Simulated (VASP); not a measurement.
Input of a VASP 6.6.1 run:

Contents of INCAR:

```
  PREC = Accurate
  ENCUT = 520
  EDIFF = 1E-6
  ISMEAR = 0
  SIGMA = 0.1
  LREAL = False
  LASPH = True
  NELM = 80
  ALGO = Fast
  ISIF = 2
  LWAVE = False
  LCHARG = False
  LDIPOL = True
  IDIPOL = 3
  DIPOL = 0.5 0.5 0.485
  GGA = PS
  NBANDS = 43
```

File KPOINTS:

```
Automatic mesh
0
Gamma
  10 10 1
```

POSCAR

```
Al3HRu4
1.0
    2.9764078218      0.0000000000      0.0000000000
    0.0000000000      2.9764078218      0.0000000000
    0.0000000000      0.0000000000     27.9292234653
Ru Al H
4 3 1
Direct
    0.5000000000      0.5000000000      0.3043407207
    0.5000000000      0.5000000000      0.4109103798
    0.5000000000      0.5000000000      0.5158706115
    0.5000000000      0.5000000000      0.6222113934
    0.0000000000      0.0000000000      0.3576255503
    0.0000000000      0.0000000000      0.4634656123
    0.0000000000      0.0000000000      0.5675651263
    0.0000000000      0.0000000000      0.6372210578
```

Potentials or basis: VASP PAW PBE potentials, release 64 (Ru_pv, Al, H).

Launch:

```bash
$ cat potpaw_PBE.64/Ru_pv/POTCAR potpaw_PBE.64/Al/POTCAR potpaw_PBE.64/H/POTCAR > POTCAR
$ mpirun -np 1 vasp_std > vasp.out
```

**Question.** What does it give for the largest force?

**Answer.** 0.690 eV/Å.

**Question.** Predict the band gap on the k mesh.

**Answer.** Zero (bands 33 and 34 overlap by 2.08 eV).

Forces in eV/Å, atoms in the order of the input:
```
Ru   0.000  0.000  0.690
Ru   0.000  0.000 -0.299
Ru   0.000  0.000  0.013
Ru   0.000  0.000  0.002
Al   0.000  0.000 -0.405
Al   0.000  0.000  0.002
Al   0.000  0.000  0.001
H    0.000  0.000 -0.005
```

Caveat: the PAW data sets were made with another functional, which shifts forces and pressure a little.

Time and hardware: the PBEsol single point behind this (8 atoms in its input) took 15 min (wall time) on one MPI rank of virtual AMD Turin. The host was shared with other jobs, which can slow a run.
